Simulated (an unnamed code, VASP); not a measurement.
## Sn2F: VASP beside the unnamed code

The input INCAR:

```
PREC     = Accurate       # precision mode
ENCUT    = 600            # plane-wave cutoff, eV
EDIFF    = 1E-6           # SCF threshold, eV
ISMEAR   = 0              # smearing method
SIGMA    = 0.1            # smearing width, eV
LREAL    = F              # projectors in reciprocal space
LASPH    = T              # aspherical terms in the spheres
NELM     = 80             # most SCF steps
ALGO     = Normal         # electronic algorithm
ISIF     = 3              # what is computed and relaxed
LWAVE    = F              # write WAVECAR
LCHARG   = F              # write CHGCAR
GGA      = PE             # functional
IBRION   = 2              # ionic algorithm
NSW      = 90             # ionic steps
EDIFFG   = -0.04          # ionic threshold
```

The input KPOINTS:

```
regular mesh
0
Gamma
  6 6 4
```

Contents of POSCAR:

```
Sn2F
1.0
    4.2717483400      0.0000000000      0.0000000000
   -2.1358741700      3.6994425900      0.0000000000
    0.0000000000      0.0000000000      4.5555533300
Sn F
2 1
Direct
    0.6666666700      0.3333333300      0.5000000000
    0.3333333300      0.6666666700      0.5000000000
    0.0000000000      0.0000000000      0.0000000000
```

Input for the unnamed code:

```yaml
crystal:
  lattice:
    - [4.27174834, 0.0, 0.0]
    - [-2.13587417, 3.69944259, 0.0]
    - [0.0, 0.0, 4.55555333]
  atoms:
    - { symbol: Sn, position: [0.66666667, 0.33333333, 0.5] }
    - { symbol: Sn, position: [0.33333333, 0.66666667, 0.5] }
    - { symbol: F, position: [0.0, 0.0, 0.0] }
basis:
  ecutwfc: 420
kpoints:
  mp_grid: { grid: [6, 6, 4] }
hamiltonian:
  xc: pbe
scf:
  occupations: { method: gaussian, width: 0.1 }
  lower_state_search: "off"
output:
  forces: true
  stress: true
  eigenvalues: true
relax:
  adjacent_minimum: "off"
  f_tol: 0.04
  max_steps: 70
  cell: { stress_tol: 0.4 }
```

Change from the starting cell: species swapped into the EuGa2 type (P6/mmm, No. 191).

Alike in both runs: task relaxation of cell and atoms; functional PBE; k mesh 6 × 6 × 4; occupations gaussian, width 0.1 eV; no spin polarisation.

```csv
,VASP,unnamed code
version,VASP 6.6.1,unnamed code
potentials or method,"VASP PAW PBE potentials, release 64 (Sn_d, F)","scalar-relativistic, plane waves, PAW"
plane-wave cutoff (eV),600,420
valence electrons in the cell,35,35
```

The unnamed code gave:

| Property | Result |
| --- | --- |
| gap on the k mesh at the Fermi level, each at its own relaxed structure (eV) | none |
| relaxed volume (Å³/atom) | 21.91 |
| relaxed length of the cell vector where the two differ most in proportion (Å) | 5.113 |

**Question.** What did VASP give for the same quantities?

**Answer.** gap on the k mesh at the Fermi level, each at its own relaxed structure (eV): none; relaxed volume (Å³/atom): 21.73; relaxed length of the cell vector where the two differ most in proportion (Å): 5.081.

A gap of «none» marks a metal or a gap that the smearing closes.

Run times:

|  | VASP | unnamed code |
| --- | --- | --- |
| wall time | not given | 45 s |
| run on | 1 core | 1 thread |
| processor | Intel Xeon Platinum 8559C (Emerald Rapids) | Arm Neoverse V1 |
| launch command | `mpirun -np 1 vasp_std > vasp.out` | `dft run input.yaml --threads 1 --pin off --max-ram 2560MiB --backend cpu --events-out ev --progress --plain --runs-dir out` |

Each run was timed once on a shared host, so it is rough. The unnamed code's time covers its whole relaxation, of 19 steps. The unnamed code was a development build.
